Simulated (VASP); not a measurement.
# BaF2 (Fm-3m) in VASP: a series of runs

Runs on BaF2. Level: PBE. Tasks: single point.

All numbers are computed with VASP 6.6.1; they aren't measurements. Logs are shortened: lines on timing, memory, paths and dates and some standing lists are left out, and cuts for length are marked.

### Step 1. The cell of the first run

Symmetry: Fm-3m, No. 225, cubic system. The conventional cell has a = 5.947 Å, b = 5.947 Å, c = 5.947 Å, α = 90.00°, β = 90.00°, γ = 90.00°. Ba (site symmetry m-3m) has 8 F at 2.57 Å within 3.4 Å. F (site symmetry -43m) has 4 Ba at 2.57 Å and 6 F at 2.97 Å within 3.4 Å.

### Step 2. Single point, PBE (strain -4.0%)

Input file INCAR:

```
SYSTEM = BaF2
PREC     = Accurate       ! precision mode
ENCUT    = 600            ! plane-wave cutoff, eV
EDIFF    = 1E-6           ! SCF threshold, eV
ISMEAR   = 0              ! smearing method
SIGMA    = 0.01           ! smearing width, eV
LREAL    = .FALSE.        ! projectors in reciprocal space
LASPH    = .TRUE.         ! aspherical terms in the spheres
NELM     = 120            ! most SCF steps
ALGO     = Normal         ! electronic algorithm
ISIF     = 2              ! what is computed and relaxed
LWAVE    = .FALSE.        ! write WAVECAR
LCHARG   = .TRUE.         ! write CHGCAR
GGA      = PE             ! functional
LELF     = .TRUE.         ! ELF
LVHAR    = .TRUE.       
NBANDS   = 19             ! bands
GGA_COMPAT= .FALSE.
```

Input file KPOINTS:

```
Automatic mesh
0
G
  4 4 4
  0 0 0
```

Input file POSCAR:

```
BaF2
1.0
    0.0000000000      2.9732772209      2.9732772209
    2.9732772209      0.0000000000      2.9732772209
    2.9732772209      2.9732772209      0.0000000000
Ba F
1 2
Direct
    0.0000000000      0.0000000000      0.0000000000
    0.2500000000      0.2500000000      0.2500000000
    0.7500000000      0.7500000000      0.7500000000
```

Potentials or basis: VASP PAW PBE potentials, release 64 (Ba_sv, F).

Run with:

```sh
$ cat potpaw_PBE.64/Ba_sv/POTCAR potpaw_PBE.64/F/POTCAR > POTCAR
$ mpirun -np 1 vasp_std > vasp.out
```

OUTCAR:

```text
SYSTEM = BaF2
   PREC = Accurate
   ENCUT = 600
   EDIFF = 1E-6
   ISMEAR = 0
   LREAL = .FALSE.
   LASPH = .TRUE.
   NELM = 120
   ISIF = 2
   GGA = PE

 ion  position               nearest neighbor table
   1  0.000  0.000  0.000-   3 2.57   3 2.57   3 2.57   2 2.57   3 2.57   2 2.57   2 2.57   2 2.57

   2  0.250  0.250  0.250-   1 2.57   1 2.57   1 2.57   1 2.57
   3  0.750  0.750  0.750-   1 2.57   1 2.57   1 2.57   1 2.57

  LATTYP: Found a face centered cubic cell.
 ALAT       =     5.9465544418

  Lattice vectors:

 A1 = (   0.0000000000,   2.9732772209,   2.9732772209)
 A2 = (   2.9732772209,   0.0000000000,   2.9732772209)
 A3 = (   2.9732772209,   2.9732772209,   0.0000000000)

Analysis of symmetry for initial positions (statically):
=====================================================================
 Subroutine PRICEL returns:
 Original cell was already a primitive cell.

 Routine SETGRP: Setting up the symmetry group for a
 face centered cubic supercell.

 Subroutine GETGRP returns: Found 48 space group operations
 (whereof 48 operations were pure point group operations)
 out of a pool of 48 trial point group operations.

The static configuration has the point symmetry O_h .

Analysis of symmetry for dynamics (positions and initial velocities):
=====================================================================
 Subroutine PRICEL returns:
 Original cell was already a primitive cell.

 Routine SETGRP: Setting up the symmetry group for a
 face centered cubic supercell.

 Subroutine GETGRP returns: Found 48 space group operations
 (whereof 48 operations were pure point group operations)
 out of a pool of 48 trial point group operations.

The dynamic configuration has the point symmetry O_h .

 Subroutine INISYM returns: Found 48 space group operations
 (whereof 48 operations are pure point group operations),
 and found     1 'primitive' translations

----------------------------------------------------------------------------------------

                                     Primitive cell

  volume of cell :      52.5698

  direct lattice vectors                    reciprocal lattice vectors
     0.000000000  2.973277221  2.973277221    -0.168164609  0.168164609  0.168164609
[... 67 lines left out ...]
   LSORBIT =      F    spin-orbit coupling
   LASPH  =      T    aspherical Exc in radial PAW
   ENCUT  =  600.0 eV  44.10 Ry    6.64 a.u.   8.40  8.40  8.40*2*pi/ulx,y,z
   NELM   =    120;   NELMIN=  2; NELMDL= -5     # of ELM steps
   EDIFF  = 0.1E-05   stopping-criterion for ELM
   LREAL  =      F    real-space projection
   EDIFFG = 0.1E-04   stopping-criterion for IOM
   NSW    =      0    number of steps for IOM
   IBRION =     -1    ionic relax: 0-MD 1-quasi-New 2-CG
   NFREE  =      0    steps in history (QN), initial steepest desc. (CG)
   ISIF   =      2    stress and relaxation
   ISYM   =      2    0-nonsym 1-usesym 2-fastsym
   POTIM  = 0.5000    time-step for ionic-motion
   TEBEG  =    0.0;   TEEND  =   0.0 temperature during run
   PSTRESS=    0.0 pullay stress
   NELECT =      24.0000    total number of electrons
   NUPDOWN=      -1.0000    fix difference up-down
   EMIN   =  10.00;   EMAX   =-10.00  energy-range for DOS
   EFERMI =   0.00;   METHOD = LEGACY
   ISMEAR =     0;   SIGMA  =   0.01  broadening in eV -4-tet -1-fermi 0-gaus
   EFERMI_NEDOS =   21; number of points for ismear=-14 and -15
   IALGO  =     38    algorithm
   IMIX   =      4    mixing-type and parameters
     AMIX     =   0.40;   BMIX     =  1.00
     AMIX_MAG =   1.60;   BMIX_MAG =  1.00
  volume/ion in A,a.u.               =      17.52       118.25
  Fermi-wavevector in a.u.,A,eV,Ry     =   1.260569  2.382129 21.620112  1.589033
  Thomas-Fermi vector in A             =   2.394072
   LORBIT       =      0    0 simple, 1 ext, 2 COOP (PROOUT), +10 PAW based schemes
   GGA     = PE    functional components
   LHFCALC =     F    Hartree Fock is set to
   AEXX    =    0.0000 exact exchange contribution
   IVDW    =     0    specifies the selected vdW correction
   LEPSILON=     F    determine dielectric tensor
   LRPA    =     F    only Hartree local field effects (RPA)
 non-spin polarized calculation
 Gauss-broadening in eV      SIGMA  =   0.01
  energy-cutoff  :      600.00
  volume of cell :       52.57
 maximum number of plane-waves:      1807
 NGX is ok and might be reduce to    36

 number of electron      24.0000003 magnetization

 Free energy of the ion-electron system (eV)
  ---------------------------------------------------
  ext. energy  EPLUGINS =         0.00000000
  ---------------------------------------------------
  free energy    TOTEN  =       -16.78790371 eV

  energy without entropy =      -16.78790371  energy(sigma->0) =      -16.78790371

 E-fermi :  -1.3937     XC(G=0):  -9.2908

 val. band max:       -1.4747070800   @ k =  -0.2500   0.2500   0.0000
 cond. band min:       5.8174819236   @ k =   0.0000   0.0000   0.0000
 fundamental gap:      7.2921890036
 Fermi energy:        -1.3937039664

 k-point     1 :       0.0000    0.0000    0.0000
  band No.  band energies     occupation
      1     -24.4153      2.00000
      2     -20.6640      2.00000
      3     -20.3472      2.00000
      4      -8.9776      2.00000
      5      -8.9776      2.00000
      6      -8.9776      2.00000
[... 153 lines left out ...]
      6      -9.1509      2.00000
[... 11 lines left out ...]
     18      14.6617      0.00000
     19      14.6664      0.00000

------------------------ aborting loop because EDIFF is reached ----------------------------------------

  FORCE on cell =-STRESS in cart. coord.  units (eV):
  Direction    XX          YY          ZZ          XY          YZ          ZX
  --------------------------------------------------------------------------------------
  -------------------------------------------------------------------------------------
  Total        4.3150933      4.3150933      4.3150933     -0.0000000     -0.0000000      0.0000000
  in kB      131.5117522    131.5117522    131.5117522     -0.0000000     -0.0000000      0.0000000
  external PRESSURE =     131.5117522 kB  Pullay stress =       0.0000000 kB

 VOLUME and BASIS-vectors are now :
 -----------------------------------------------------------------------------
  energy-cutoff  :      600.00
  volume of cell :       52.57
      direct lattice vectors                 reciprocal lattice vectors
     0.000000000  2.973277221  2.973277221    -0.168164609  0.168164609  0.168164609
     2.973277221  0.000000000  2.973277221     0.168164609 -0.168164609  0.168164609
     2.973277221  2.973277221  0.000000000     0.168164609  0.168164609 -0.168164609

 POSITION                                       TOTAL-FORCE (eV/Angst)
 -----------------------------------------------------------------------------------
      0.00000      0.00000      0.00000        -0.000000     -0.000000     -0.000000
      1.48664      1.48664      1.48664         0.000000      0.000000     -0.000000
      4.45992      4.45992      4.45992        -0.000000      0.000000      0.000000
 -----------------------------------------------------------------------------------
    total drift:                                0.000000      0.000000      0.000000

  FREE ENERGIE OF THE ION-ELECTRON SYSTEM (eV)
  ---------------------------------------------------
  free  energy   TOTEN  =       -16.7879037084 eV

  energy  without entropy=      -16.7879037084  energy(sigma->0) =      -16.78790371
```

Wall time 17 s (1 thread of Intel Xeon 6975P-C (Granite Rapids), shared host); peak memory 0.2 GiB.

What came out:

| Quantity | Value |
| --- | --- |
| Free energy | -16.7879 eV |
| Pressure | 13.2 GPa |
| Band gap on the k mesh | 7.29 eV (least direct gap 7.47 eV) |

Levels at points of the mesh, in eV from the valence-band top:
| k point | band 9 | band 10 | band 11 | band 12 | band 13 | band 14 | band 15 | band 16 |
| --- | --- | --- | --- | --- | --- | --- | --- | --- |
| (0.00, 0.00, 0.00) | -1.96 | -0.18 | -0.18 | -0.18 | 7.29 | 9.59 | 9.59 | 12.39 |
| (0.50, 0.00, 0.00) | -0.86 | -0.38 | -0.18 | -0.18 | 9.64 | 9.64 | 9.85 | 10.24 |
| (0.50, 0.50, 0.00) | -0.58 | -0.30 | -0.24 | -0.24 | 7.42 | 9.61 | 11.39 | 12.94 |

Caveat: the k points lie up to 0.46 Å⁻¹ apart; the cell differs from its parent crystal (strain -4.0%); spin-orbit coupling is left out, which moves the levels of the heavy elements.

### Step 3. Single point, PBE (strain -3.0%)

Input file INCAR:

```
SYSTEM = BaF2
PREC = Accurate ; ENCUT = 600
EDIFF = 1E-6 ; ISMEAR = 0
SIGMA = 0.01 ; LREAL = .FALSE.
LASPH = .TRUE. ; NELM = 120
ALGO = Normal ; ISIF = 2
LWAVE = .FALSE. ; LCHARG = .FALSE.
GGA = PE ; NBANDS = 19
GGA_COMPAT = .FALSE.
```

Input file KPOINTS:

```
regular mesh
0
G
  4 4 4
  0 0 0
```

Input file POSCAR:

```
BaF2
1.0
    0.0000000000      3.0042488586      3.0042488586
    3.0042488586      0.0000000000      3.0042488586
    3.0042488586      3.0042488586      0.0000000000
Ba F
1 2
Direct
    0.0000000000      0.0000000000      0.0000000000
    0.2500000000      0.2500000000      0.2500000000
    0.7500000000      0.7500000000      0.7500000000
```

Potentials or basis: VASP PAW PBE potentials, release 64 (Ba_sv, F).

Run with:

```sh
$ cat potpaw_PBE.64/Ba_sv/POTCAR potpaw_PBE.64/F/POTCAR > POTCAR
$ mpirun -np 1 vasp_std > vasp.out
```

It took 17 s on 1 thread of Intel Xeon 6975P-C (Granite Rapids), shared host; peak memory 0.19 GiB.

Results (log left out):

```yaml
Free_energy: -16.9100 eV
Pressure: 9.9 GPa
Band_gap_on_the_k_mesh: 7.16 eV (least direct gap 7.31 eV)
```

Levels at points of the mesh, in eV from the valence-band top:
| k point | band 9 | band 10 | band 11 | band 12 | band 13 | band 14 | band 15 | band 16 |
| --- | --- | --- | --- | --- | --- | --- | --- | --- |
| (0.00, 0.00, 0.00) | -1.83 | -0.15 | -0.15 | -0.15 | 7.16 | 9.50 | 9.50 | 12.14 |
| (0.50, 0.00, 0.00) | -0.80 | -0.37 | -0.17 | -0.17 | 9.53 | 9.53 | 9.66 | 10.13 |
| (0.50, 0.50, 0.00) | -0.51 | -0.27 | -0.27 | -0.25 | 7.39 | 9.46 | 11.22 | 12.69 |

Caveat: the k points lie up to 0.45 Å⁻¹ apart; the cell differs from its parent crystal (strain -3.0%); spin-orbit coupling is left out, which moves the levels of the heavy elements. A k mesh can miss the band edges.

### Step 4. Single point, PBE (strain -2.0%)

Input file INCAR:

```
SYSTEM = BaF2
PREC = Accurate ; ENCUT = 600
EDIFF = 1E-6 ; ISMEAR = 0
SIGMA = 0.01 ; LREAL = .False.
LASPH = .True. ; NELM = 120
ALGO = Normal ; ISIF = 2
LWAVE = .False. ; LCHARG = .False.
GGA = PE ; NBANDS = 19
GGA_COMPAT = .False.
```

Input file KPOINTS:

```
regular mesh
0
Gamma
  4 4 4
  0 0 0
```

Input file POSCAR:

```
BaF2
1.0
    0.0000000000      3.0352204963      3.0352204963
    3.0352204963      0.0000000000      3.0352204963
    3.0352204963      3.0352204963      0.0000000000
Ba F
1 2
Direct
    0.0000000000      0.0000000000      0.0000000000
    0.2500000000      0.2500000000      0.2500000000
    0.7500000000      0.7500000000      0.7500000000
```

Potentials or basis: VASP PAW PBE potentials, release 64 (Ba_sv, F).

Run with:

```sh
$ cat potpaw_PBE.64/Ba_sv/POTCAR potpaw_PBE.64/F/POTCAR > POTCAR
$ mpirun -np 1 vasp_std > vasp.out
```

OUTCAR:

```text
SYSTEM = BaF2
   PREC = Accurate
   ENCUT = 600
   EDIFF = 1E-6
   ISMEAR = 0
   LREAL = .False.
   LASPH = .True.
   NELM = 120
   ISIF = 2
   GGA = PE

 ion  position               nearest neighbor table
   1  0.000  0.000  0.000-   2 2.63   3 2.63   3 2.63   3 2.63   3 2.63   2 2.63   2 2.63   2 2.63

   2  0.250  0.250  0.250-   1 2.63   1 2.63   1 2.63   1 2.63
   3  0.750  0.750  0.750-   1 2.63   1 2.63   1 2.63   1 2.63

  LATTYP: Found a face centered cubic cell.
 ALAT       =     6.0704409926

  Lattice vectors:

 A1 = (   0.0000000000,   3.0352204963,   3.0352204963)
 A2 = (   3.0352204963,   0.0000000000,   3.0352204963)
 A3 = (   3.0352204963,   3.0352204963,   0.0000000000)

Analysis of symmetry for initial positions (statically):
=====================================================================
 Subroutine PRICEL returns:
 Original cell was already a primitive cell.

 Routine SETGRP: Setting up the symmetry group for a
 face centered cubic supercell.

 Subroutine GETGRP returns: Found 48 space group operations
 (whereof 48 operations were pure point group operations)
 out of a pool of 48 trial point group operations.
[... 146 lines left out ...]

  energy without entropy =      -17.00256378  energy(sigma->0) =      -17.00256378

 E-fermi :  -1.7192     XC(G=0):  -8.9954

 val. band max:       -1.7906331810   @ k =  -0.2500   0.2500   0.0000
 cond. band min:       5.2445140335   @ k =   0.0000   0.0000   0.0000
 fundamental gap:      7.0351472146
 Fermi energy:        -1.7191542587

 k-point     1 :       0.0000    0.0000    0.0000
  band No.  band energies     occupation
      1     -24.7686      2.00000
      2     -20.8401      2.00000
      3     -20.6828      2.00000
      4      -9.4920      2.00000
      5      -9.4920      2.00000
      6      -9.4920      2.00000
[... 153 lines left out ...]
      6      -9.6327      2.00000
[... 11 lines left out ...]
     18      13.6735      0.00000
     19      13.7821      0.00000

------------------------ aborting loop because EDIFF is reached ----------------------------------------

  FORCE on cell =-STRESS in cart. coord.  units (eV):
  Direction    XX          YY          ZZ          XY          YZ          ZX
  --------------------------------------------------------------------------------------
  -------------------------------------------------------------------------------------
  Total        2.4579121      2.4579121      2.4579121      0.0000000      0.0000000      0.0000000
  in kB       70.4167863     70.4167863     70.4167863      0.0000000      0.0000000      0.0000000
  external PRESSURE =      70.4167863 kB  Pullay stress =       0.0000000 kB

 VOLUME and BASIS-vectors are now :
 -----------------------------------------------------------------------------
  energy-cutoff  :      600.00
  volume of cell :       55.92
      direct lattice vectors                 reciprocal lattice vectors
     0.000000000  3.035220496  3.035220496    -0.164732678  0.164732678  0.164732678
     3.035220496  0.000000000  3.035220496     0.164732678 -0.164732678  0.164732678
     3.035220496  3.035220496  0.000000000     0.164732678  0.164732678 -0.164732678

 POSITION                                       TOTAL-FORCE (eV/Angst)
 -----------------------------------------------------------------------------------
      0.00000      0.00000      0.00000         0.000000      0.000000      0.000000
      1.51761      1.51761      1.51761         0.000000      0.000000      0.000000
      4.55283      4.55283      4.55283        -0.000000     -0.000000     -0.000000
 -----------------------------------------------------------------------------------
    total drift:                                0.000000      0.000000      0.000000

  FREE ENERGIE OF THE ION-ELECTRON SYSTEM (eV)
  ---------------------------------------------------
  free  energy   TOTEN  =       -17.0025637811 eV

  energy  without entropy=      -17.0025637811  energy(sigma->0) =      -17.00256378
```

OSZICAR:

```text
N       E                     dE             d eps       ncg     rms          rms(c)
DAV:   1     0.153157970826E+03    0.15316E+03   -0.14241E+04   304   0.132E+03
DAV:   2    -0.112684463781E+02   -0.16443E+03   -0.15831E+03   372   0.284E+02
DAV:   3    -0.186479817764E+02   -0.73795E+01   -0.73476E+01   388   0.592E+01
DAV:   4    -0.187433738529E+02   -0.95392E-01   -0.95351E-01   363   0.633E+00
DAV:   5    -0.187456793031E+02   -0.23055E-02   -0.23053E-02   358   0.676E-01    0.894E+00
DAV:   6    -0.169735849488E+02    0.17721E+01   -0.73018E+00   313   0.220E+01    0.466E+00
DAV:   7    -0.169764573388E+02   -0.28724E-02   -0.34144E-01   338   0.426E+00    0.243E+00
DAV:   8    -0.169941675346E+02   -0.17710E-01   -0.65332E-02   304   0.271E+00    0.353E-01
DAV:   9    -0.169996667753E+02   -0.54992E-02   -0.15170E-02   332   0.888E-01    0.137E-01
DAV:  10    -0.170025586886E+02   -0.28919E-02   -0.35332E-03   315   0.410E-01    0.525E-02
DAV:  11    -0.170025697792E+02   -0.11091E-04   -0.49753E-04   361   0.174E-01    0.362E-02
DAV:  12    -0.170025631315E+02    0.66477E-05   -0.11717E-04   316   0.777E-02    0.321E-03
DAV:  13    -0.170025637811E+02   -0.64968E-06   -0.27822E-06   353   0.137E-02
   1 F= -.17002564E+02 E0= -.17002564E+02  d E =-.684376E-25
```

It took 16 s on 1 thread of Intel Xeon 6975P-C (Granite Rapids), shared host; peak memory 0.19 GiB.

What came out:

- Free energy: -17.0026 eV
- Pressure: 7.0 GPa
- Band gap on the k mesh: 7.04 eV (least direct gap 7.16 eV)

Levels at points of the mesh, in eV from the valence-band top:
```csv
k point,band 9,band 10,band 11,band 12,band 13,band 14,band 15,band 16
"(0.00, 0.00, 0.00)",-1.71,-0.12,-0.12,-0.12,7.04,9.40,9.40,11.89
"(0.50, 0.00, 0.00)",-0.75,-0.37,-0.17,-0.17,9.42,9.42,9.48,10.03
"(0.50, 0.50, 0.00)",-0.46,-0.29,-0.29,-0.20,7.35,9.31,11.04,12.45
```

Caveat: the k points lie up to 0.45 Å⁻¹ apart; the cell differs from its parent crystal (strain -2.0%); spin-orbit coupling is left out, which moves the levels of the heavy elements.

### Step 5. The runs side by side

| cell | gap on the mesh (eV) | pressure (GPa) |
| --- | --- | --- |
| a = 4.205 Å, angles 60.0°, 3 atoms | 7.29 | 13.2 |
| a = 4.249 Å, angles 60.0°, 3 atoms | 7.16 | 9.9 |
| a = 4.292 Å, angles 60.0°, 3 atoms | 7.04 | 7.0 |

Alike in all rows: task single point; level PBE; potentials or basis VASP PAW PBE potentials, release 64 (Ba_sv, F); no spin polarisation; k mesh 4 × 4 × 4; cutoff (eV) 600; smearing gaussian 0.01 eV.

Caveats: all runs use coarse meshes; spin-orbit coupling is left out, which moves the levels of the heavy elements.

Total energies depend on the potentials used, so only differences within one code and one set of settings carry meaning.
